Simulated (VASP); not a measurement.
Runs of VASP 6.6.1 on CdTe. The structure is that of space group F-43m (No. 216), or close to it. The cells are those of the table. 

```csv
task,cell,gap on the mesh (eV),pressure (GPa)
single point,"a = 4.561 Å, angles 60.0°, 2 atoms",0.81,(a)
relaxation of cell and atoms,"relaxed from a = 4.533 Å, angles 60.0°, 2 atoms",(b),0.0
single point,"a = 4.514 Å, angles 60.0°, 2 atoms",0.91,3.0
single point,"a = 4.465 Å, angles 60.0°, 2 atoms",1.01,4.9
```

Alike in all rows: level PBE+D3(BJ); potentials or basis VASP PAW PBE potentials, release 64 (Cd, Te); no spin polarisation; k mesh 8 × 8 × 8; cutoff (eV) 500.

Problem. Estimate the missing entries.

Solution. (a) 1.5; (b) 0.71.

Caveats: spin-orbit coupling is left out, which moves the levels of the heavy elements; the cell stands under pressure (at least some runs); semilocal functionals underestimate gaps, and a narrow one can read as zero (at least some runs).

A k mesh can miss the band edges, and the runs leave out spin-orbit coupling on Cd, Te.

Wall-clock times with 2 atoms in the input: PBE+D3(BJ) single point (3 runs), 23 to 35 s each; PBE+D3(BJ) cell relaxation, 32 s. They ran on one MPI rank of Intel Xeon (Emerald Rapids) or Intel Xeon 8481C. Each time covers all that its run computed. The hosts were shared with other jobs.
